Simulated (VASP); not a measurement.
Here is a VASP 6.6.1 calculation.

File INCAR:

```
  PREC = Accurate
  ENCUT = 450
  EDIFF = 1E-7
  ISMEAR = 0
  SIGMA = 0.02
  LREAL = F
  LASPH = T
  NELM = 120
  ALGO = Normal
  ISIF = 2
  LWAVE = F
  LCHARG = F
  GGA = CA
  IBRION = 2
  NSW = 60
  EDIFFG = -0.002
  GGA_COMPAT = F
  NELMIN = 4
```

File KPOINTS:

```
Automatic mesh
0
Gamma
  8 8 8
```

The input POSCAR:

```
ZnSe
1.0
    0.0000000000      2.7761604567      2.7881859386
    2.7761604567      0.0000000000      2.7881859386
    2.7761604567      2.7761604567      0.0000000000
Zn Se
1 1
Direct
    0.0000000000      0.0000000000      0.0000000000
    0.2500000000      0.2500000000      0.2500000000
```

Potentials or basis: VASP PAW LDA potentials, release 64 (Zn, Se).

Launch:

```console
$ cat potpaw_LDA.64/Zn/POTCAR potpaw_LDA.64/Se/POTCAR > POTCAR
$ mpirun -np 1 vasp_std > vasp.out
```

**Question.** What does it give for the band gap on the k mesh?

**Answer.** 1.30 eV.

Stress tensor (GPa, compression positive):
```
0.62 0.00 0.00
0.00 0.62 0.00
0.00 0.00 0.45
```

Caveat: the cell differs from its parent crystal (strained cell).

Run time: the LDA relaxation behind this (2 atoms in its input) took 35 s (wall time) on one MPI rank of Intel Xeon (Emerald Rapids). The host was shared with other jobs.
